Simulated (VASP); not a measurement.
Set up this calculation in VASP 6.6.1, as the native input.

| Quantity | Value |
| --- | --- |
| Task | single point |
| Functional | r2SCAN |
| Potentials or basis | VASP PAW PBE potentials, release 64 (Ge_d) |
| Cutoff | 520 eV |
| k mesh | 6 × 6 × 6 |
| Occupations | fermi-dirac, width 0.1 eV |
| Spin | no spin polarisation |
| Dipole correction | no |
| Further INCAR settings | ALGO = Normal; EDIFF = 1e-06; NBANDS = 36 |

The system is Ge.

```
Ge
1.0
     0.00000    2.88574    5.11566
     2.63050    0.00000    5.11566
     2.63050    2.88574    0.00000
Ge
4
Cartesian
  2.6305 2.8857 7.8995
  2.6305 2.8857 2.2318
  2.6305 1.5786 5.1157
  2.6305 4.1929 5.1157
```

These files were run (other wordings do the same):

POSCAR

```
Ge
1.0
    0.0000000000      2.8857400000      5.1156650000
    2.6304970000      0.0000000000      5.1156650000
    2.6304970000      2.8857400000      0.0000000000
Ge
4
Direct
    0.7720930996      0.7720930996      0.2279069004
    0.2181330000      0.2181330000      0.7818670000
    0.2735100000      0.7264900000      0.2735100000
    0.7264900000      0.2735100000      0.7264900000
```

INCAR.step1

```
SYSTEM = Ge
  ALGO = Normal
  EDIFF = 1E-4
  ENCUT = 520
  GGA = PE
  ISMEAR = -1
  LASPH = .True.
  LCHARG = .False.
  LREAL = .False.
  LWAVE = .True.
  NBANDS = 36
  NELM = 100
  PREC = Accurate
  SIGMA = 0.1
```

INCAR.step2

```
SYSTEM = Ge
  ALGO = Normal
  EDIFF = 1E-6
  ENCUT = 520
  ISIF = 2
  ISMEAR = -1
  ISTART = 1
  LASPH = .True.
  LCHARG = .False.
  LMIXTAU = .True.
  LREAL = .False.
  LWAVE = .False.
  METAGGA = R2SCAN
  NBANDS = 36
  NELM = 100
  PREC = Accurate
  SIGMA = 0.1
```

KPOINTS

```
k-points
0
Gamma
  6 6 6
  0 0 0
```

Potentials or basis: VASP PAW PBE potentials, release 64 (Ge_d).

Launch:

```bash
$ cat potpaw_PBE.64/Ge_d/POTCAR > POTCAR
$ cp INCAR.step1 INCAR
$ mpirun -np 1 vasp_std > vasp.out
$ cp INCAR.step2 INCAR
$ mpirun -np 1 vasp_std > vasp.out
```

It gave:

The pressure is -2.3 GPa, the largest force is 0.213 eV/Å and the band gap on the k mesh is zero (bands 28 and 29 overlap by 3.65 eV).

Caveat: the PAW data sets were made with another functional, which shifts forces and pressure a little.

It took 15 min on 1 thread of Intel(R) Xeon(R) Platinum 8259CL CPU @ 2.50GHz (Skylake/Cascade Lake) (shared host), peak memory 0.31 GiB.
